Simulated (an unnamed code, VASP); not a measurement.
Two plane-wave programs on Sr2ReNiC6

Contents of POSCAR:

```
Sr2ReNiC6
1.0
    0.0000000000      5.5677110000      0.0000000000
    5.5677110000      0.0000000000      0.0000000000
    2.7838560000      2.7838560000     -3.9750220000
Re Ni C Sr
1 1 6 2
Direct
    0.5000000000      0.5000000000      0.0000000000
    0.0000000000      0.0000000000      0.0000000000
    0.2277000000      0.2861000000      0.0000000000
    0.2861000000      0.7723000000      0.0000000000
    0.7723000000      0.7139000000      0.0000000000
    0.7139000000      0.2277000000      0.0000000000
    0.2571000000      0.2571000000      0.4858000000
    0.7429000000      0.7429000000      0.5142000000
    0.7500000000      0.2500000000      0.5000000000
    0.2500000000      0.7500000000      0.5000000000
```

The input INCAR.step1:

```
SYSTEM = Sr2ReNiC6
PREC = Accurate
ENCUT = 520
ISMEAR = 1
SIGMA = 0.258
LREAL = .FALSE.
LASPH = .TRUE.
NELM = 80
NBANDS = 42
GGA = PE
ALGO = Normal
EDIFF = 1E-4
LWAVE = .TRUE.
LCHARG = .FALSE.
```

Contents of INCAR.step2:

```
SYSTEM = Sr2ReNiC6
PREC = Accurate
ENCUT = 520
EDIFF = 1E-6
ISMEAR = 1
SIGMA = 0.258
LREAL = .FALSE.
LASPH = .TRUE.
NELM = 80
ALGO = Normal
ISIF = 2
LWAVE = .FALSE.
LCHARG = .FALSE.
METAGGA = R2SCAN
LMIXTAU = .TRUE.
NBANDS = 42
ISTART = 1
```

The input KPOINTS:

```
Automatic mesh
0
G
  5 5 5
  0 0 0
```

Input for the unnamed code:

```yaml
crystal:
  lattice:
    - [0.0, 5.567711, 0.0]
    - [5.567711, 0.0, 0.0]
    - [2.783856, 2.783856, -3.975022]
  atoms:
    - { symbol: Re, position: [0.5, 0.5, 0.0] }
    - { symbol: Ni, position: [0.0, 0.0, 0.0] }
    - { symbol: C, position: [0.2277, 0.2861, 0.0] }
    - { symbol: C, position: [0.2861, 0.7723, 0.0] }
    - { symbol: C, position: [0.7723, 0.7139, 0.0] }
    - { symbol: C, position: [0.7139, 0.2277, 0.0] }
    - { symbol: C, position: [0.2571, 0.2571, 0.4858] }
    - { symbol: C, position: [0.7429, 0.7429, 0.5142] }
    - { symbol: Sr, position: [0.75, 0.25, 0.5] }
    - { symbol: Sr, position: [0.25, 0.75, 0.5] }
  symmetry: { tolerance: 0.0003 }
kpoints:
  mp_grid: { grid: [5, 5, 5], shift: [0, 0, 0] }
magnetization:
  spin_polarized: false
scf:
  occupations: { method: cold, width: 0.258 }
hamiltonian:
  pseudopotentials: { kind: paw }
  xc: r2scan
basis:
  ecutwfc: 500
output:
  forces: true
  stress: true
  eigenvalues: true
```

Alike in both runs: task single point; functional r2SCAN; k mesh 5 × 5 × 5; no spin polarisation.

|  | VASP | unnamed code |
| --- | --- | --- |
| version | VASP 6.6.1 | unnamed code |
| potentials or method | VASP PAW PBE potentials, release 64 (Re, Ni, C, Sr_sv) | PAW plane waves |
| plane-wave cutoff (eV) | 520 | 500 |
| occupations | methfessel-paxton of order 1, width 0.258 eV | cold, width 0.258 eV |
| valence electrons in the cell | 61 | 77 |

VASP gave:

```
gap on the k mesh at the Fermi level (eV)                     : none
pressure (GPa)                                                : 15.4
traceless stress, the component that is largest in VASP (GPa) : 0.74
rms of the force components (eV/Å)                            : 1.409
```

**Question.** Estimate the unnamed code's values.

**Answer.** gap on the k mesh at the Fermi level (eV): none; pressure (GPa): 13.5; traceless stress, the component that is largest in VASP (GPa): 0.71; rms of the force components (eV/Å): 1.324.

VASP's potentials were made for PBE, not for r2SCAN. Atom by atom the forces differ by 0.088 eV/Å (rms over components). A gap of «none» marks a metal or a gap that the smearing closes. VASP's potentials hold 61 valence electrons a cell and the unnamed code's 77, so a difference there can come from the potentials and not from the codes.

Neither program's run includes spin-orbit coupling.

Cost of the runs:

|  | unnamed code | VASP |
| --- | --- | --- |
| wall time | 18 s | not given |
| run on | 1 thread | 1 core |
| processor | Arm Neoverse V2 | Intel Xeon Platinum 8488C (Sapphire Rapids) |
| launch command | `dft run input.yaml --threads 1 --pin off --max-ram 2560MiB --backend cpu --events-out ev --progress --plain --runs-dir out` | `mpirun -np 1 vasp_std > vasp.out` |

Each time is that of a single run on a shared host, so it is rough. A time includes anything else that the run computed. The unnamed code was a development build.
